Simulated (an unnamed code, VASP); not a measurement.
**ScAl in VASP and in the unnamed code**

```
CELL_PARAMETERS angstrom
2.27803 -5.34786 0.03687
2.10114 5.27497 0.01383
0.04419 -0.00827 3.74595
ATOMIC_POSITIONS crystal
Sc 0.85497 0.11383 0.24647
Sc 0.13206 0.86014 0.74666
Al 0.57293 0.38400 0.23971
Al 0.40130 0.57753 0.75582
```

Change from the starting cell: kmesh displaced: [1, 1, 1] Gamma-centred.

Alike in both runs: task single point; functional PBEsol; k mesh 1 × 1 × 1; occupations gaussian, width 0.1 eV; no spin polarisation.

|  | VASP | unnamed code |
| --- | --- | --- |
| version | VASP 6.6.1 | unnamed code |
| potentials or method | VASP PAW PBE potentials, release 64 (Sc_sv, Al), cutoff 520 eV | scalar-relativistic, plane waves, PAW |
| valence electrons in the cell | 28 | 28 |

```csv
,VASP,unnamed code,unnamed code less VASP
gap on the k mesh at the Fermi level (eV),0.15,0.15,0.000
least direct gap on the mesh (eV),0.15,0.15,0.000
pressure (GPa),-6.9,-6.9,-0.04
"traceless stress, the component that is largest in VASP (GPa)",-35.58,-35.54,+0.045
rms of the force components (eV/Å),0.792,0.793,+0.0005
```

VASP's potentials were made for PBE, not for PBEsol. Atom by atom the forces differ by 0.003 eV/Å (rms over components).

The k mesh is coarse, so the values compare programs but aren't converged.
